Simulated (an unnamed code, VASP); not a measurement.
**N in VASP and in the unnamed code**

INCAR

```
ALGO = Normal
EDIFF = 1E-7
EDIFFG = -0.01
ENCUT = 600
GGA = PE
IBRION = 2
ISIF = 3
ISMEAR = 0
LASPH = T
LCHARG = F
LREAL = F
LWAVE = F
NELM = 80
NSW = 100
PREC = Accurate
SIGMA = 0.02
```

The input KPOINTS:

```
k-points
0
Gamma
  4 4 4
```

POSCAR

```
N
1.0
    5.5605176600      0.0000000000      0.0000000000
    0.0000000000      5.5605176600      0.0000000000
    0.0000000000      0.0000000000      5.5605176600
N
8
Direct
    0.0573973300      0.0573973300      0.0573973300
    0.4426026700      0.9426026700      0.5573973300
    0.5573973300      0.4426026700      0.9426026700
    0.9426026700      0.5573973300      0.4426026700
    0.9426026700      0.9426026700      0.9426026700
    0.5573973300      0.0573973300      0.4426026700
    0.4426026700      0.5573973300      0.0573973300
    0.0573973300      0.4426026700      0.5573973300
```

Input for the unnamed code:

```yaml
crystal:
  lattice:
    - [5.56051766, 0.0, 0.0]
    - [0.0, 5.56051766, 0.0]
    - [0.0, 0.0, 5.56051766]
  atoms:
    - { symbol: "N", position: [0.05739733, 0.05739733, 0.05739733] }
    - { symbol: "N", position: [0.44260267, 0.94260267, 0.55739733] }
    - { symbol: "N", position: [0.55739733, 0.44260267, 0.94260267] }
    - { symbol: "N", position: [0.94260267, 0.55739733, 0.44260267] }
    - { symbol: "N", position: [0.94260267, 0.94260267, 0.94260267] }
    - { symbol: "N", position: [0.55739733, 0.05739733, 0.44260267] }
    - { symbol: "N", position: [0.44260267, 0.55739733, 0.05739733] }
    - { symbol: "N", position: [0.05739733, 0.44260267, 0.55739733] }
basis:
  ecutwfc: 420
kpoints:
  mp_grid: { grid: [4, 4, 4] }
hamiltonian:
  xc: pbe
scf:
  occupations: { method: gaussian, width: 0.02 }
output:
  forces: true
  stress: true
  eigenvalues: true
relax:
  adjacent_minimum: "off"
  f_tol: 0.01
  max_steps: 80
  cell: { stress_tol: 0.05 }
```

Alike in both runs: task relaxation of cell and atoms; functional PBE; k mesh 4 × 4 × 4; occupations gaussian, width 0.02 eV; no spin polarisation.

|  | VASP | unnamed code |
| --- | --- | --- |
| version | VASP 6.6.1 | unnamed code |
| potentials or method | VASP PAW PBE potentials, release 64 (N), cutoff 600 eV | scalar-relativistic, plane waves, PAW |
| valence electrons in the cell | 40 | 40 |

|  | VASP | unnamed code | unnamed code less VASP |
| --- | --- | --- | --- |
| gap on the k mesh at the Fermi level, each at its own relaxed structure (eV) | 7.40 | 7.66 | +0.256 |
| relaxed volume (Å³/atom) | 25.75 | 28.13 | +2.380 |
| relaxed cell length with the largest relative difference (Å) | 5.906 | 6.082 | +0.1766 |

One of these differences is far larger than is usual between the two programs; its cause wasn't traced.

Noted on VASP's run: the standard files for N, O and F lose accuracy on very short bonds; the volume moved by over 15 %.
